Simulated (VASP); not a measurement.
# Fe (P6_3/mmc) in VASP: notebook

Fe is run at these levels: r2SCAN; tasks: relaxation of cell and atoms, single point.

Program: VASP 6.6.1. These are calculated values, not measurements. Logs are shortened: lines on timing, memory, paths and dates and some standing lists are left out, and cuts for length are marked.

## (1) The cell of the first run

The structure is hexagonal, space group P6_3/mmc (No. 194). Conventional cell: a = 2.779 Å, b = 2.779 Å, c = 7.568 Å, α = 90.00°, β = 90.00°, γ = 120.00°. Fe (site symmetry -6m2) has 3 Fe at 1.60 Å within 2.1 Å. Fe (site symmetry -6m2) has 3 Fe at 1.60 Å within 2.1 Å.

## (2) Relaxation of cell and atoms, r2SCAN

POSCAR reads:

```
Fe
1.0
    2.7785376220      0.0000000000      0.0000000000
   -1.3892688110      2.4062841661      0.0000000000
    0.0000000000      0.0000000000      7.5675618161
Fe
4
Direct
    0.0000000000      0.0000000000      0.2500000000
    0.0000000000      0.0000000000      0.7500000000
    0.3333333333      0.6666666667      0.7500000000
    0.6666666667      0.3333333333      0.2500000000
```

INCAR.step1 reads:

```
SYSTEM = Fe
PREC     = Accurate       ! precision mode
ENCUT    = 600            ! plane-wave cutoff, eV
ISMEAR   = 0              ! smearing method
SIGMA    = 0.1            ! smearing width, eV
LREAL    = .FALSE.        ! projectors in reciprocal space
LASPH    = .TRUE.         ! aspherical terms in the spheres
NELM     = 100            ! most SCF steps
GGA      = PE             ! functional
ALGO     = Normal         ! electronic algorithm
EDIFF    = 1E-4           ! SCF threshold, eV
LWAVE    = .TRUE.         ! write WAVECAR
LCHARG   = .FALSE.        ! write CHGCAR
```

INCAR.step2 reads:

```
SYSTEM = Fe
PREC     = Accurate       ! precision mode
ENCUT    = 600            ! plane-wave cutoff, eV
EDIFF    = 1E-6           ! SCF threshold, eV
ISMEAR   = 0              ! smearing method
SIGMA    = 0.1            ! smearing width, eV
LREAL    = .FALSE.        ! projectors in reciprocal space
LASPH    = .TRUE.         ! aspherical terms in the spheres
NELM     = 100            ! most SCF steps
ALGO     = Normal         ! electronic algorithm
ISIF     = 3              ! what is computed and relaxed
LWAVE    = .FALSE.        ! write WAVECAR
LCHARG   = .FALSE.        ! write CHGCAR
METAGGA  = R2SCAN         ! meta-GGA
LMIXTAU  = .TRUE.       
IBRION   = 2              ! ionic algorithm
NSW      = 90             ! ionic steps
EDIFFG   = -0.04          ! ionic threshold
ISTART   = 1
```

KPOINTS reads:

```
Automatic mesh
0
G
  9 9 2
  0 0 0
```

Potentials or basis: VASP PAW PBE potentials, release 64 (Fe).

On the command line:

```bash
> cat potpaw_PBE.64/Fe/POTCAR > POTCAR
> cp INCAR.step1 INCAR
> mpirun -np 1 vasp_std > vasp.out
> cp INCAR.step2 INCAR
> mpirun -np 1 vasp_std > vasp.out
```

OUTCAR:

```text
SYSTEM = Fe
   PREC = Accurate
   ENCUT = 600
   EDIFF = 1E-6
   ISMEAR = 0
   LREAL = .FALSE.
   LASPH = .TRUE.
   NELM = 100
   ISIF = 3
   METAGGA = R2SCAN
   IBRION = 2
   NSW = 90
   EDIFFG = -0.04
   ISTART = 1

 ion  position               nearest neighbor table
   1  0.000  0.000  0.250-   4 1.60   4 1.60   4 1.60
   2  0.000  0.000  0.750-   3 1.60   3 1.60   3 1.60
   3  0.333  0.667  0.750-   2 1.60   2 1.60   2 1.60
   4  0.667  0.333  0.250-   1 1.60   1 1.60   1 1.60

  LATTYP: Found a hexagonal cell.
 ALAT       =     2.7785376220
 C/A-ratio  =     2.7235772358

  Lattice vectors:

 A1 = (   2.7785376220,   0.0000000000,   0.0000000000)
 A2 = (  -1.3892688110,   2.4062841661,   0.0000000000)
 A3 = (   0.0000000000,   0.0000000000,   7.5675618161)

Analysis of symmetry for initial positions (statically):
=====================================================================
 Subroutine PRICEL returns:
 Original cell was already a primitive cell.

 Routine SETGRP: Setting up the symmetry group for a
 hexagonal supercell.

 Subroutine GETGRP returns: Found 24 space group operations
 (whereof 12 operations were pure point group operations)
 out of a pool of 24 trial point group operations.

The static configuration has the point symmetry D_3d.
 The point group associated with its full space group is D_6h.

Analysis of symmetry for dynamics (positions and initial velocities):
=====================================================================
 Subroutine PRICEL returns:
 Original cell was already a primitive cell.

 Routine SETGRP: Setting up the symmetry group for a
 hexagonal supercell.

 Subroutine GETGRP returns: Found 24 space group operations
 (whereof 12 operations were pure point group operations)
 out of a pool of 24 trial point group operations.

The dynamic configuration has the point symmetry D_3d.
 The point group associated with its full space group is D_6h.

 Subroutine INISYM returns: Found 24 space group operations
 (whereof 12 operations are pure point group operations),
 and found     1 'primitive' translations

----------------------------------------------------------------------------------------

                                     Primitive cell

  volume of cell :      50.5963

  direct lattice vectors                    reciprocal lattice vectors
     2.778537622  0.000000000  0.000000000     0.359901551  0.207789257  0.000000000
    -1.389268811  2.406284166  0.000000000     0.000000000  0.415578515  0.000000000
     0.000000000  0.000000000  7.567561816     0.000000000  0.000000000  0.132142958
[... 83 lines left out ...]
   LSORBIT =      F    spin-orbit coupling
   LASPH  =      T    aspherical Exc in radial PAW
   ENCUT  =  600.0 eV  44.10 Ry    6.64 a.u.   5.55  5.55 15.11*2*pi/ulx,y,z
   NELM   =    100;   NELMIN=  2; NELMDL=  0     # of ELM steps
   EDIFF  = 0.1E-05   stopping-criterion for ELM
   LREAL  =      F    real-space projection
   EDIFFG = -.4E-01   stopping-criterion for IOM
   NSW    =     90    number of steps for IOM
   IBRION =      2    ionic relax: 0-MD 1-quasi-New 2-CG
   NFREE  =      1    steps in history (QN), initial steepest desc. (CG)
   ISIF   =      3    stress and relaxation
   ISYM   =      2    0-nonsym 1-usesym 2-fastsym
   POTIM  = 0.5000    time-step for ionic-motion
   TEBEG  =    0.0;   TEEND  =   0.0 temperature during run
   PSTRESS=    0.0 pullay stress
   NELECT =      32.0000    total number of electrons
   NUPDOWN=      -1.0000    fix difference up-down
   EMIN   =  10.00;   EMAX   =-10.00  energy-range for DOS
   EFERMI =   0.00;   METHOD = LEGACY
   ISMEAR =     0;   SIGMA  =   0.10  broadening in eV -4-tet -1-fermi 0-gaus
   EFERMI_NEDOS =   21; number of points for ismear=-14 and -15
   IALGO  =     38    algorithm
   IMIX   =      4    mixing-type and parameters
     AMIX     =   0.40;   BMIX     =  1.00
     AMIX_MAG =   1.60;   BMIX_MAG =  1.00
  volume/ion in A,a.u.               =      12.65        85.36
  Fermi-wavevector in a.u.,A,eV,Ry     =   1.405244  2.655526 26.867573  1.974711
  Thomas-Fermi vector in A             =   2.527725
   LORBIT       =      0    0 simple, 1 ext, 2 COOP (PROOUT), +10 PAW based schemes
   METAGGA = R2SCAN    functional components
   LHFCALC =     F    Hartree Fock is set to
   AEXX    =    0.0000 exact exchange contribution
   IVDW    =     0    specifies the selected vdW correction
   LEPSILON=     F    determine dielectric tensor
   LRPA    =     F    only Hartree local field effects (RPA)
 conjugate gradient relaxation of ions
 non-spin polarized calculation
 Gauss-broadening in eV      SIGMA  =   0.10
  energy-cutoff  :      600.00
  volume of cell :       50.60
 maximum number of plane-waves:      1722
 NGX is ok and might be reduce to    24
   NGX = 11   NGY = 11   NGZ = 31

--------------------------------------- Ionic step        1  -------------------------------------------

 number of electron      32.0000008 magnetization

 Free energy of the ion-electron system (eV)
  ---------------------------------------------------
  ext. energy  EPLUGINS =         0.00000000
  ---------------------------------------------------
  free energy    TOTEN  =       -31.77242437 eV

  energy without entropy =      -31.74802720  energy(sigma->0) =      -31.76022578

------------------------ aborting loop because EDIFF is reached ----------------------------------------

  FORCE on cell =-STRESS in cart. coord.  units (eV):
  Direction    XX          YY          ZZ          XY          YZ          ZX
  --------------------------------------------------------------------------------------
  -------------------------------------------------------------------------------------
  Total       67.4617518     67.4617518     -0.9257440      0.0000000     -0.0000000      0.0000000
  in kB     2136.2349939   2136.2349941    -29.3144896      0.0000000     -0.0000000      0.0000000
  external PRESSURE =    1414.3851661 kB  Pullay stress =       0.0000000 kB
[... 1775 lines left out ...]
     19       4.6820      0.00000
     20       4.6820      0.00000

[... ionic steps 4 to 15 ...]

--------------------------------------- Ionic step       16  -------------------------------------------

 number of electron      32.0000027 magnetization

------------------------ aborting loop because EDIFF is reached ----------------------------------------
[... 71 lines left out ...]
--------------------------------------- Ionic step       18  -------------------------------------------

 number of electron      32.0000046 magnetization

 Free energy of the ion-electron system (eV)
  ---------------------------------------------------
  ext. energy  EPLUGINS =         0.00000000
  ---------------------------------------------------
  free energy    TOTEN  =       -50.42152284 eV

  energy without entropy =      -50.38200509  energy(sigma->0) =      -50.40176397

 E-fermi :   5.3111     XC(G=0): -13.4796

 val. band max:        5.3101053821   @ k =   0.0000   0.0000   0.5000
 cond. band min:       5.3309026971   @ k =   0.4444   0.1111   0.5000
 fundamental gap:      0.0207973150
 Fermi energy:         5.3110562477
[... 581 lines left out ...]
  FREE ENERGIE OF THE ION-ELECTRON SYSTEM (eV)
  ---------------------------------------------------
  free  energy   TOTEN  =       -50.4215228410 eV

  energy  without entropy=      -50.3820050934  energy(sigma->0) =      -50.40176397

 reached required accuracy - stopping structural energy minimisation
```

OUTCAR.step1:

```text
SYSTEM = Fe
   PREC = Accurate
   ENCUT = 600
   ISMEAR = 0
   LREAL = .FALSE.
   LASPH = .TRUE.
   NELM = 100
[... 780 lines left out ...]
      0.00000      0.00000      5.67567         0.000000     -0.000000      0.000000
     -0.00000      1.60419      5.67567        -0.000000     -0.000000     -0.000000
      1.38927      0.80209      1.89189         0.000000      0.000000      0.000000
 -----------------------------------------------------------------------------------
    total drift:                                0.000000     -0.000000     -0.000000

  FREE ENERGIE OF THE ION-ELECTRON SYSTEM (eV)
  ---------------------------------------------------
  free  energy   TOTEN  =        -8.7261911431 eV

  energy  without entropy=       -8.7017990709  energy(sigma->0) =       -8.71399511
```

OSZICAR.step1:

```text
N       E                     dE             d eps       ncg     rms          rms(c)
DAV:   1     0.297497427663E+03    0.29750E+03   -0.16561E+04   960   0.236E+03
DAV:   2     0.212598068143E+02   -0.27624E+03   -0.26103E+03   960   0.418E+02
DAV:   3    -0.814353272504E+01   -0.29403E+02   -0.27708E+02  1300   0.168E+02
DAV:   4    -0.952258054133E+01   -0.13790E+01   -0.13398E+01  1120   0.455E+01
DAV:   5    -0.956983321176E+01   -0.47253E-01   -0.46459E-01  1228   0.599E+00    0.329E+01
DAV:   6    -0.896402111261E+01    0.60581E+00   -0.77789E-01  1164   0.113E+01    0.204E+01
DAV:   7    -0.887734458023E+01    0.86677E-01   -0.12617E+00  1392   0.219E+01    0.378E+00
DAV:   8    -0.879909474439E+01    0.78250E-01   -0.15849E+00  1376   0.326E+01    0.313E+00
DAV:   9    -0.872493713930E+01    0.74158E-01   -0.36354E-01  1364   0.166E+01    0.286E-01
DAV:  10    -0.872700952380E+01   -0.20724E-02   -0.27329E-02  1436   0.199E+00    0.340E-01
DAV:  11    -0.872620217252E+01    0.80735E-03   -0.53713E-03  1356   0.189E+00    0.648E-02
DAV:  12    -0.872619114307E+01    0.11029E-04   -0.18812E-04   672   0.320E-01
   1 F= -.87261911E+01 E0= -.87139951E+01  d E =-.243921E-01
```

Wall time 70 min (1 thread of AMD EPYC 7R43 (Zen 3), shared host); peak memory 0.16 GiB.

What came out:

```yaml
Free_energy: -50.4215 eV
Relaxed_volume: 12.29 Å³/atom
Relaxed_cell: a = 3.653 Å, b = 3.653 Å, c = 4.252 Å, α = 90.00°, β = 90.00°, γ = 120.00°
Space_group_after_relaxing_to_0.05_Å: P6_3/mmc (No. 194)
Energy_gained_by_relaxing: 4662.3 meV/atom
Ionic_steps: 18
Pressure_after_relaxing: 0.1 GPa
```

The path:
| step | energy change (eV) | largest force (eV/Å) | pressure (GPa) | volume (Å³) |
| --- | --- | --- | --- | --- |
| 1 | 0.0000 | 0.0000 | 141.44 | 50.60 |
| 2 | 0.2151 | 0.0000 | -29.26 | 164.57 |
| 3 | -12.3216 | 0.0000 | -16.46 | 92.65 |
| 4 | -13.0119 | 0.0000 | -11.91 | 85.92 |
| 5 | -13.2865 | 0.0000 | 0.03 | 76.93 |
| 6 | -13.3163 | 0.0000 | -3.94 | 79.25 |
| 7 | -13.3166 | 0.0000 | -2.95 | 78.62 |
| 8 | -13.6112 | 0.0000 | -3.89 | 74.82 |
| 9 | -15.4036 | 0.0000 | -7.63 | 63.30 |
| 10 | -16.6315 | 0.0000 | 71.36 | 39.57 |
| 11 | -17.3165 | 0.0000 | -5.38 | 54.78 |
| 12 | -18.4153 | 0.0000 | 11.72 | 47.22 |
| 13 | -18.5645 | 0.0000 | 10.04 | 47.16 |
| 14 | -18.5860 | 0.0000 | 9.76 | 47.05 |
| 15 | -18.5889 | 0.0000 | 9.72 | 47.07 |
| 16 | -18.6416 | 0.0000 | 3.35 | 48.39 |
| 17 | -18.6491 | 0.0000 | -0.11 | 49.19 |
| 18 | -18.6491 | 0.0000 | 0.12 | 49.14 |

Final structure:
```
Fe
1.0
     3.65326    0.00000    0.00000
    -1.82663    3.16382    0.00000
     0.00000    0.00000    4.25181
Fe
4
Direct
  0.00000 0.00000 0.25000
  0.00000 0.00000 0.75000
  0.33333 0.66667 0.75000
  0.66667 0.33333 0.25000
```

Caveat: the k points lie up to 0.74 Å⁻¹ apart in the final cell; the bands computed are all filled at some k points, so no gap is given; the PAW data sets were made with another functional, which shifts forces and pressure a little; the run has no spin polarisation.

## (3) Single point, r2SCAN, collinear spin, ferromagnetic start

POSCAR is that of step 2.

INCAR.step1 reads:

```
PREC = Accurate ; ENCUT = 520
ISMEAR = 0 ; SIGMA = 0.1
LREAL = False ; LASPH = True
NELM = 150 ; ISPIN = 2
MAGMOM = 4 4 4 4 ; LMAXMIX = 4
NBANDS = 28 ; GGA = PE
ALGO = Normal ; EDIFF = 1E-4
LWAVE = True ; LCHARG = False
```

INCAR.step2 reads:

```
PREC = Accurate ; ENCUT = 520
EDIFF = 1E-6 ; ISMEAR = 0
SIGMA = 0.1 ; LREAL = False
LASPH = True ; NELM = 150
ALGO = Normal ; ISIF = 2
LWAVE = False ; LCHARG = False
ISPIN = 2 ; MAGMOM = 4 4 4 4
LORBIT = 11 ; LMAXMIX = 4
METAGGA = R2SCAN ; LMIXTAU = True
NBANDS = 28 ; ISTART = 1
```

KPOINTS reads:

```
Automatic mesh
0
Gamma
  9 9 4
```

Potentials or basis: VASP PAW PBE potentials, release 64 (Fe).

On the command line:

```bash
> cat potpaw_PBE.64/Fe/POTCAR > POTCAR
> cp INCAR.step1 INCAR
> mpirun -np 1 vasp_std > vasp.out
> cp INCAR.step2 INCAR
> mpirun -np 1 vasp_std > vasp.out
```

Run time: 10 min. Hardware: 1 thread of AMD EPYC 7R43 (Zen 3), shared host; peak memory 0.22 GiB.

The run converged. Its results:

| Item | Value |
| --- | --- |
| Free energy | -31.7775 eV |
| Pressure | 141.6 GPa |
| Band gap on the k mesh | zero (filled and empty bands overlap) |
| Net moment | 0.00 μB per cell |

Stress tensor (GPa, compression positive):
```
213.92   0.00   0.00
  0.00 213.92   0.00
  0.00   0.00  -3.03
```

Levels at points of the mesh, in eV from the Fermi level:
Spin up:
```csv
k point,band 13,band 14,band 15,band 16,band 17,band 18,band 19,band 20
"(0.00, 0.00, 0.00)",-2.59,-2.10,-2.10,-2.10,-2.10,1.25,1.25,1.26
"(0.00, 0.00, 0.50)",-2.10,-2.10,-2.10,-2.10,0.34,0.34,1.25,1.25
```
Spin down:
```tsv
k point	band 12	band 13	band 14	band 15	band 16	band 17	band 18	band 19	band 20	band 21
(0.00, 0.00, 0.00)	-3.60	-2.59	-2.10	-2.10	-2.10	-2.10	1.25	1.25	1.26	1.26
(0.00, 0.00, 0.50)	-3.85	-2.10	-2.10	-2.10	-2.10	0.34	0.34	1.25	1.25	1.25
```

Caveat: the starting moments collapsed, and a magnetic state may lie lower; the PAW data sets were made with another functional, which shifts forces and pressure a little.

## (4) Single point, r2SCAN

This run uses another cell than the first one, of 12.28 Å³/atom, 0.971 times its volume.

POSCAR reads:

```
Fe
1.0
    3.6778763236      0.0000000000      0.0000000000
   -1.8389381618      3.1851343283      0.0000000000
    0.0000000000      0.0000000000      4.1947056031
Fe
4
Direct
    0.0000000000      0.0000000000      0.2500000000
    0.0000000000      0.0000000000      0.7500000000
    0.3333333333      0.6666666667      0.7500000000
    0.6666666667      0.3333333333      0.2500000000
```

INCAR.step1 reads:

```
SYSTEM = Fe
ALGO     = Normal         ! electronic algorithm
EDIFF    = 1E-4           ! SCF threshold, eV
ENCUT    = 520            ! plane-wave cutoff, eV
GGA      = PE             ! functional
ISMEAR   = 0              ! smearing method
LASPH    = .True.         ! aspherical terms in the spheres
LCHARG   = .False.        ! write CHGCAR
LREAL    = .False.        ! projectors in reciprocal space
LWAVE    = .True.         ! write WAVECAR
NBANDS   = 24             ! bands
NELM     = 100            ! most SCF steps
PREC     = Accurate       ! precision mode
SIGMA    = 0.1            ! smearing width, eV
```

INCAR.step2 reads:

```
SYSTEM = Fe
ALGO     = Normal         ! electronic algorithm
EDIFF    = 1E-6           ! SCF threshold, eV
ENCUT    = 520            ! plane-wave cutoff, eV
ISIF     = 2              ! what is computed and relaxed
ISMEAR   = 0              ! smearing method
ISTART   = 1            
LASPH    = .True.         ! aspherical terms in the spheres
LCHARG   = .False.        ! write CHGCAR
LMIXTAU  = .True.       
LREAL    = .False.        ! projectors in reciprocal space
LWAVE    = .False.        ! write WAVECAR
METAGGA  = R2SCAN         ! meta-GGA
NBANDS   = 24             ! bands
NELM     = 100            ! most SCF steps
PREC     = Accurate       ! precision mode
SIGMA    = 0.1            ! smearing width, eV
```

KPOINTS reads:

```
k-points
0
Gamma
  6 6 4
  0 0 0
```

On the command line:

```bash
> cat potpaw_PBE.64/Fe/POTCAR > POTCAR
> cp INCAR.step1 INCAR
> mpirun -np 1 vasp_std > vasp.out
> cp INCAR.step2 INCAR
> mpirun -np 1 vasp_std > vasp.out
```

Run time: 2.8 min. Hardware: 1 thread of AMD EPYC 7R43 (Zen 3), shared host; peak memory 0.13 GiB.

Results (log left out):

- Free energy: -50.3541 eV
- Pressure: -0.4 GPa
- Band gap on the k mesh: zero (band 16 reaches 5.69 eV, above the bottom of band 17 at 4.71 eV)

Stress tensor (GPa, compression positive):
```
-0.68  0.00  0.00
 0.00 -0.68  0.00
 0.00  0.00  0.19
```

Levels at points of the mesh, in eV from the Fermi level:
| k point | band 12 | band 13 | band 14 | band 15 | band 16 | band 17 | band 18 | band 19 | band 20 | band 21 |
| --- | --- | --- | --- | --- | --- | --- | --- | --- | --- | --- |
| (0.00, 0.00, 0.00) | -1.53 | -1.53 | -1.30 | -1.30 | -0.62 | -0.12 | 0.26 | 0.26 | 0.51 | 0.51 |
| (0.50, 0.00, 0.00) | -1.87 | -0.76 | -0.28 | -0.25 | 0.34 | 0.50 | 0.61 | 0.67 | 0.87 | 1.47 |
| (0.00, 0.00, 0.50) | -2.20 | -1.10 | -1.10 | -1.10 | -1.10 | -0.29 | -0.29 | -0.04 | -0.04 | -0.04 |
| (0.50, 0.00, 0.50) | -2.55 | -1.10 | -1.10 | 0.19 | 0.19 | 0.32 | 0.32 | 0.62 | 0.62 | 0.83 |

Caveat: the k points lie up to 0.37 Å⁻¹ apart; the PAW data sets were made with another functional, which shifts forces and pressure a little; the run has no spin polarisation.
